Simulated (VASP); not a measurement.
A run of VASP 6.6.1:

Contents of INCAR:

```
SYSTEM = PtSO
PREC = Accurate ; ENCUT = 520
EDIFF = 1E-6 ; ISMEAR = 0
SIGMA = 0.01 ; LREAL = .False.
LASPH = .True. ; NELM = 100
ALGO = Normal ; ISIF = 2
LWAVE = .False. ; LCHARG = .True.
LDIPOL = .True. ; IDIPOL = 3
DIPOL = 0.5 0.5 0.309 ; GGA = PE
LELF = .True. ; LVHAR = .True.
LVACPOTAV = .True. ; NBANDS = 18
```

Contents of KPOINTS:

```
Automatic mesh
0
Gamma
  12 12 1
  0 0 0
```

Contents of POSCAR:

```
PtSO
1.0
    3.3428906256      0.0000000000      0.0000000000
   -1.6714453128      2.8950282039      0.0000000000
    0.0000000000      0.0000000000     29.1078253048
Pt O S
1 1 1
Direct
    0.0000000000      0.0000000000      0.3119030281
    0.3333333333      0.6666666667      0.3450423226
    0.6666666667      0.3333333333      0.2706402630
```

Potentials or basis: VASP PAW PBE potentials, release 64 (Pt, O, S).

Command:

```bash
$ cat potpaw_PBE.64/Pt/POTCAR potpaw_PBE.64/O/POTCAR potpaw_PBE.64/S/POTCAR > POTCAR
$ mpirun -np 1 vasp_std > vasp.out
```

Hardware: 1 thread of AMD EPYC 7R13, on a shared host.

Problem. How long does it take, and how much memory?

Solution. Run time: 4.3 min on 1 thread of AMD EPYC 7R13, on a shared host, peak memory 0.44 GiB. Counts: scf iterations 24, k points 19.
